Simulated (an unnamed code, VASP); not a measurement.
## One calculation of BN, two programs

```xyz
12
Lattice="1.8130 -1.8130 0.0000 1.8130 0.0000 -1.8130 10.2736 5.7412 5.7412" Properties=species:S:1:pos:R:3 pbc="T T T"
B     2.8703   -0.7557   -0.7557
B     6.4963    6.4963    6.4963
B     2.8703    1.0573    1.0573
B     6.4963    2.8703    2.8703
B     2.8703    2.8703    2.8703
B     6.4963    4.6833    4.6833
N     5.5898    1.9638    1.9638
N     5.5898    0.1508    0.1508
N     5.5898    3.7768    3.7768
N     9.2158    5.5898    5.5898
N     5.5898    5.5898    5.5898
N     1.9638    0.1508    0.1508
```

Alike in both runs: task single point; functional r2SCAN; k mesh 10 × 10 × 2; occupations gaussian, width 0.05 eV; no spin polarisation.

|  | VASP | unnamed code |
| --- | --- | --- |
| version | VASP 6.6.1 | unnamed code |
| potentials or method | VASP PAW PBE potentials, release 64 (B, N) | scalar-relativistic, plane waves, PAW |
| plane-wave cutoff (eV) | 520 | 500 |
| valence electrons in the cell | 48 | 48 |

The unnamed code gave:

```
gap on the k mesh at the Fermi level (eV)                     : 3.47
least direct gap on the mesh (eV)                             : 4.81
pressure (GPa)                                                : -5.3
traceless stress, the component that is largest in VASP (GPa) : 7.98
rms of the force components (eV/Å)                            : 0.775
```

Task: Estimate VASP's values.

Result: gap on the k mesh at the Fermi level (eV): 3.46; least direct gap on the mesh (eV): 4.80; pressure (GPa): -4.2; traceless stress, the component that is largest in VASP (GPa): 7.96; rms of the force components (eV/Å): 0.771.

VASP's potentials were made for PBE, not for r2SCAN. Atom by atom the forces differ by 0.008 eV/Å (rms over components).

How long it took:

- unnamed code: 27 s of wall time on 2 threads of an Intel Xeon at 2.5 GHz (Skylake/Cascade Lake), started by `dft run input.yaml --threads 2 --pin off --max-ram 5120MiB --backend cpu --events-out ev --progress --plain --runs-dir out`.

Each time is that of a single run on a host shared with other jobs, which can slow it. A time includes anything else that the run computed. The unnamed code was a development build.
